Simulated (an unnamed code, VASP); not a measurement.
**C: VASP beside the unnamed code**

INCAR

```
  PREC = Accurate
  ENCUT = 910
  EDIFF = 1E-6
  ISMEAR = 0
  SIGMA = 0.05
  LREAL = F
  LASPH = T
  NELM = 120
  ALGO = Normal
  ISIF = 2
  LWAVE = F
  LCHARG = F
  NBANDS = 11
  GGA_COMPAT = F
```

KPOINTS

```
Automatic mesh
0
Gamma
  12 12 12
```

The input POSCAR:

```
C
1.0
    0.0000000000      1.7510227371      1.7093483960
    1.7510227371      0.0000000000      1.7093483960
    1.7510227371      1.7510227371      0.0000000000
C
2
Direct
    0.5000000000      0.5000000000      0.5000000000
    0.7500000000      0.7500000000      0.7500000000
```

Input for the unnamed code:

```yaml
crystal:
  lattice:
    - [0.0, 1.7510227371, 1.709348396]
    - [1.7510227371, 0.0, 1.709348396]
    - [1.7510227371, 1.7510227371, 0.0]
  atoms:
    - { symbol: C, position: [0.5, 0.5, 0.5] }
    - { symbol: C, position: [0.75, 0.75, 0.75] }
basis:
  ecutwfc: 520.0
kpoints:
  mp_grid: { grid: [12, 12, 12] }
hamiltonian:
  xc: lda
  pseudopotentials: { kind: paw, paw: { folder: soft_1 } }
scf:
  occupations: { method: gaussian, width: 0.05 }
output:
  forces: true
  stress: true
  eigenvalues: true
```

Alike in both runs: task single point; functional LDA; k mesh 12 × 12 × 12; occupations gaussian, width 0.05 eV; no spin polarisation.

```csv
,VASP,unnamed code
version,VASP 6.6.1,unnamed code
potentials or method,"VASP PAW LDA potentials, release 64 (C_h), cutoff 910 eV","scalar-relativistic, plane waves, PAW"
valence electrons in the cell,8,8
```

|  | VASP | unnamed code | unnamed code less VASP |
| --- | --- | --- | --- |
| gap on the k mesh at the Fermi level (eV) | 3.69 | 3.70 | +0.005 |
| least direct gap on the mesh (eV) | 5.32 | 5.32 | -0.004 |

LDA's correlation is that of Perdew and Zunger in VASP and of Perdew and Wang (1992) in the unnamed code.

Noted on VASP's run: the cutoff is short for stress, so the pressure is rough.

Time and hardware:

- unnamed code: 1.2 s of wall time on 1 thread of an Arm Neoverse V2, started by `dft run input.yaml --threads 1 --pin off --max-ram 2048MiB --backend cpu --events-out ev --progress --plain --runs-dir out`.

Each run was timed once on a shared host, so it is rough. A time includes anything else that the run computed. The unnamed code was a development build.
